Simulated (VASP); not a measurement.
Runs of VASP 6.6.1 on HfO2. The structure is that of space group Fm-3m (No. 225), or close to it. The cells are those of the table. 

```csv
cell,gap on the mesh (eV),pressure (GPa)
"a = 3.622 Å, angles 60.0°, 3 atoms",3.59,-14.7
"a = 3.566 Å, angles 60.0°, 3 atoms",3.71,-3.9
"a = 3.447, b = 3.447, c = 3.363 Å, angles 60.8, 60.8, 58.4°, 3 atoms",(a),39.4
"a = 3.595 Å, angles 60.0°, 3 atoms",3.65,(b)
"a = 3.537 Å, angles 60.0°, 3 atoms",3.78,(c)
```

Alike in all rows: task single point; level PBEsol; potentials or basis VASP PAW PBE potentials, release 64 (Hf_pv, O); no spin polarisation; k mesh 8 × 8 × 8; cutoff (eV) 600; smearing gaussian 0.05 eV.

Task: Fill in the values left out.

Result: (a) 3.39; (b) -9.6; (c) 2.7.

Caveats: the PAW data sets were made with another functional, which shifts forces and pressure a little; spin-orbit coupling is left out, which moves the levels of the heavy elements; the cell stands under tension (at least some runs); the stress differs along the axes, from 21 to 48 GPa (at least some runs).

A k mesh can miss the band edges, and the runs leave out spin-orbit coupling on Hf.

Time and hardware: 5 timed runs behind this (PBEsol single point; inputs of 3 atoms) took 10 to 25 s of wall time each (median 13 s), on one MPI rank of Intel Xeon Platinum 8559C (Emerald Rapids). Launch command: `mpirun -np 1 vasp_std > vasp.out`. The hosts were shared with other jobs, which can slow a run.
